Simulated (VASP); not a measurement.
# Be2Cd2O (I4/mmm) in VASP: single point with PBE

Aim: the single point of Be2Cd2O with PBE.

Everything below comes from runs of VASP 6.6.1. Logs are shortened: lines on timing, memory, paths and dates and some standing lists are left out, and cuts for length are marked.

## 1. The cell of the first run

The structure is tetragonal, space group I4/mmm (No. 139). Conventional cell: a = 4.751 Å, b = 4.751 Å, c = 9.626 Å, α = 90.00°, β = 90.00°, γ = 90.00°. Be (site symmetry 4mm) has 1 O at 1.45 Å within 1.9 Å. Cd (site symmetry -4m2) has 4 Be at 2.56 Å and 4 Cd at 3.36 Å and 4 O at 3.38 Å within 3.4 Å. Within 1.9 Å of O (site symmetry 4/mmm) lie 2 Be at 1.45 Å.

## 2. Single point, PBE

Input file INCAR:

```
SYSTEM = Be2Cd2O
  PREC = Accurate
  ENCUT = 600
  EDIFF = 1E-6
  ISMEAR = 0
  SIGMA = 0.1
  LREAL = .FALSE.
  LASPH = .TRUE.
  NELM = 120
  ALGO = Normal
  ISIF = 2
  LWAVE = .FALSE.
  LCHARG = .TRUE.
  GGA = PE
  LELF = .TRUE.
  LVHAR = .TRUE.
  NBANDS = 25
  GGA_COMPAT = .FALSE.
```

Input file KPOINTS:

```
regular mesh
0
G
  12 12 12
  0 0 0
```

Input file POSCAR:

```
Be2Cd2O
1.0
   -2.3754298050      2.3754298050      4.8130270697
    2.3754298050     -2.3754298050      4.8130270697
    2.3754298050      2.3754298050     -4.8130270697
Be Cd O
2 2 1
Direct
    0.1502891351      0.1502891351      0.0000000000
    0.8497108649      0.8497108649      0.0000000000
    0.7500000000      0.2500000000      0.5000000000
    0.2500000000      0.7500000000      0.5000000000
    0.0000000000      0.0000000000      0.0000000000
```

Potentials or basis: VASP PAW PBE potentials, release 64 (Be, Cd, O).

The run is started by

```console
cat potpaw_PBE.64/Be/POTCAR potpaw_PBE.64/Cd/POTCAR potpaw_PBE.64/O/POTCAR > POTCAR
mpirun -np 1 vasp_std > vasp.out
```

OUTCAR:

```text
SYSTEM = Be2Cd2O
   PREC = Accurate
   ENCUT = 600
   EDIFF = 1E-6
   ISMEAR = 0
   LREAL = .FALSE.
   LASPH = .TRUE.
   NELM = 120
   ISIF = 2
   GGA = PE

 ion  position               nearest neighbor table
   1  0.150  0.150  0.000-   5 1.45   4 2.56   3 2.56   3 2.56   4 2.56
   2  0.850  0.850  0.000-   5 1.45   4 2.56   3 2.56   3 2.56   4 2.56
   3  0.750  0.250  0.500-   2 2.56   1 2.56   2 2.56   1 2.56   4 3.36   4 3.36   4 3.36   4 3.36

   4  0.250  0.750  0.500-   2 2.56   1 2.56   2 2.56   1 2.56   3 3.36   3 3.36   3 3.36   3 3.36

   5  0.000  0.000  0.000-   1 1.45   2 1.45

  LATTYP: Found a body centered tetragonal cell.
 ALAT       =     4.7508596100
 C/A-ratio  =     2.0261710363

  Lattice vectors:

 A1 = (  -2.3754298050,   2.3754298050,   4.8130270697)
 A2 = (   2.3754298050,  -2.3754298050,   4.8130270697)
 A3 = (   2.3754298050,   2.3754298050,  -4.8130270697)

Analysis of symmetry for initial positions (statically):
=====================================================================
 Subroutine PRICEL returns:
 Original cell was already a primitive cell.

 Routine SETGRP: Setting up the symmetry group for a
 body centered tetragonal supercell.

 Subroutine GETGRP returns: Found 16 space group operations
 (whereof 16 operations were pure point group operations)
 out of a pool of 16 trial point group operations.

The static configuration has the point symmetry D_4h.

Analysis of symmetry for dynamics (positions and initial velocities):
=====================================================================
 Subroutine PRICEL returns:
 Original cell was already a primitive cell.

 Routine SETGRP: Setting up the symmetry group for a
 body centered tetragonal supercell.

 Subroutine GETGRP returns: Found 16 space group operations
 (whereof 16 operations were pure point group operations)
 out of a pool of 16 trial point group operations.

The dynamic configuration has the point symmetry D_4h.

 Subroutine INISYM returns: Found 16 space group operations
 (whereof 16 operations are pure point group operations),
 and found     1 'primitive' translations

----------------------------------------------------------------------------------------

                                     Primitive cell

  volume of cell :     108.6332

[... 93 lines left out ...]
   NELM   =    120;   NELMIN=  2; NELMDL= -5     # of ELM steps
   EDIFF  = 0.1E-05   stopping-criterion for ELM
   LREAL  =      F    real-space projection
   EDIFFG = 0.1E-04   stopping-criterion for IOM
   NSW    =      0    number of steps for IOM
   IBRION =     -1    ionic relax: 0-MD 1-quasi-New 2-CG
   NFREE  =      0    steps in history (QN), initial steepest desc. (CG)
   ISIF   =      2    stress and relaxation
   ISYM   =      2    0-nonsym 1-usesym 2-fastsym
   POTIM  = 0.5000    time-step for ionic-motion
   TEBEG  =    0.0;   TEEND  =   0.0 temperature during run
   PSTRESS=    0.0 pullay stress
   NELECT =      34.0000    total number of electrons
   NUPDOWN=      -1.0000    fix difference up-down
   EMIN   =  10.00;   EMAX   =-10.00  energy-range for DOS
   EFERMI =   0.00;   METHOD = LEGACY
   ISMEAR =     0;   SIGMA  =   0.10  broadening in eV -4-tet -1-fermi 0-gaus
   EFERMI_NEDOS =   21; number of points for ismear=-14 and -15
   IALGO  =     38    algorithm
   IMIX   =      4    mixing-type and parameters
     AMIX     =   0.40;   BMIX     =  1.00
     AMIX_MAG =   1.60;   BMIX_MAG =  1.00
  volume/ion in A,a.u.               =      21.73       146.62
  Fermi-wavevector in a.u.,A,eV,Ry     =   1.111511  2.100450 16.809394  1.235456
  Thomas-Fermi vector in A             =   2.248074
   LORBIT       =      0    0 simple, 1 ext, 2 COOP (PROOUT), +10 PAW based schemes
   GGA     = PE    functional components
   LHFCALC =     F    Hartree Fock is set to
   AEXX    =    0.0000 exact exchange contribution
   IVDW    =     0    specifies the selected vdW correction
   LEPSILON=     F    determine dielectric tensor
   LRPA    =     F    only Hartree local field effects (RPA)
 non-spin polarized calculation
 Gauss-broadening in eV      SIGMA  =   0.10
  energy-cutoff  :      600.00
  volume of cell :      108.63
 maximum number of plane-waves:      3664
   NGX = 23   NGY = 23   NGZ = 23

 number of electron      34.0000008 magnetization

 Free energy of the ion-electron system (eV)
  ---------------------------------------------------
  ext. energy  EPLUGINS =         0.00000000
  ---------------------------------------------------
  free energy    TOTEN  =       -15.91586484 eV

  energy without entropy =      -15.90991112  energy(sigma->0) =      -15.91288798

 E-fermi :   0.9855     XC(G=0):  -8.1855

 val. band max:        0.9623127074   @ k =   0.5000   0.1667   0.0833
 cond. band min:       0.9885185467   @ k =  -0.4167   0.2500   0.0833
 fundamental gap:      0.0262058393
 Fermi energy:         0.9854957497

 k-point     1 :       0.0000    0.0000    0.0000
  band No.  band energies     occupation
      1     -18.2452      2.00000
      2      -8.3658      2.00000
      3      -8.1970      2.00000
      4      -8.1931      2.00000
      5      -8.0286      2.00000
      6      -8.0286      2.00000
[... 661 lines left out ...]
     24       7.9071      0.00000
     25       8.7576      0.00000

 [... further k-points ...]

------------------------ aborting loop because EDIFF is reached ----------------------------------------

  FORCE on cell =-STRESS in cart. coord.  units (eV):
  Direction    XX          YY          ZZ          XY          YZ          ZX
  --------------------------------------------------------------------------------------
  -------------------------------------------------------------------------------------
  Total       -0.0001351     -0.0001351     -0.1351229      0.0000000      0.0000000      0.0000000
  in kB       -0.0019923     -0.0019923     -1.9928596      0.0000000      0.0000000      0.0000000
  external PRESSURE =      -0.6656147 kB  Pullay stress =       0.0000000 kB

 VOLUME and BASIS-vectors are now :
 -----------------------------------------------------------------------------
  energy-cutoff  :      600.00
  volume of cell :      108.63
      direct lattice vectors                 reciprocal lattice vectors
    -2.375429805  2.375429805  4.813027070     0.000000000  0.210488224  0.103884726
     2.375429805 -2.375429805  4.813027070     0.210488224  0.000000000  0.103884726
     2.375429805  2.375429805 -4.813027070     0.210488224  0.210488224  0.000000000

 POSITION                                       TOTAL-FORCE (eV/Angst)
 -----------------------------------------------------------------------------------
      0.00000      0.00000      1.44669         0.000000      0.000000     -0.030766
      0.00000      0.00000      8.17936         0.000000      0.000000      0.030766
     -0.00000      2.37543      2.40651        -0.000000     -0.000000     -0.000000
      2.37543     -0.00000      2.40651        -0.000000     -0.000000      0.000000
      0.00000      0.00000      0.00000        -0.000000     -0.000000     -0.000000
 -----------------------------------------------------------------------------------
    total drift:                                0.000000     -0.000000      0.000000

  FREE ENERGIE OF THE ION-ELECTRON SYSTEM (eV)
  ---------------------------------------------------
  free  energy   TOTEN  =       -15.9158648406 eV

  energy  without entropy=      -15.9099111219  energy(sigma->0) =      -15.91288798
```

stdout:

```text
POSCAR found type information on POSCAR BeCdO
 POSCAR found :  3 types and       5 ions
 scaLAPACK will be used
 LDA part: xc-table for (Slater+PW92), standard interpolation
 POSCAR, INCAR and KPOINTS ok, starting setup
 FFT: planning ... GRIDC
 FFT: planning ... GRID_SOFT
 FFT: planning ... GRID
 WAVECAR not read
 entering main loop
```

It took 17 min on 1 thread of Oxide Virtual Turin-like, shared host; peak memory 0.64 GiB.

What came out:

```yaml
Free_energy: -15.9159 eV
Pressure: -0.1 GPa
Largest_force: 0.031 eV/Å
Band_gap_on_the_k_mesh: zero (bands 17 and 18 overlap by 3.75 eV)
```

Forces in eV/Å, atoms in the order of the input:
```
Be   0.000  0.000 -0.031
Be   0.000  0.000  0.031
Cd   0.000  0.000  0.000
Cd   0.000  0.000  0.000
O    0.000  0.000  0.000
```

Levels at points of the mesh, in eV from the Fermi level:
```csv
k point,band 13,band 14,band 15,band 16,band 17,band 18,band 19,band 20,band 21,band 22
"(0.00, 0.00, 0.00)",-6.33,-4.04,-4.04,-0.58,-0.58,0.90,1.31,2.90,4.13,4.59
"(0.50, 0.00, 0.00)",-5.28,-4.77,-4.12,-3.27,1.25,1.30,2.09,2.21,2.60,3.11
"(0.50, 0.50, 0.00)",-5.07,-4.38,-3.20,-2.88,-2.53,-1.82,2.11,2.60,4.54,7.36
"(0.50, 0.50, 0.50)",-5.24,-4.34,-4.34,-0.62,0.37,0.38,0.38,2.20,3.46,3.46
```

The gap in the log of VASP goes by the Fermi energy; the results here count the filled bands.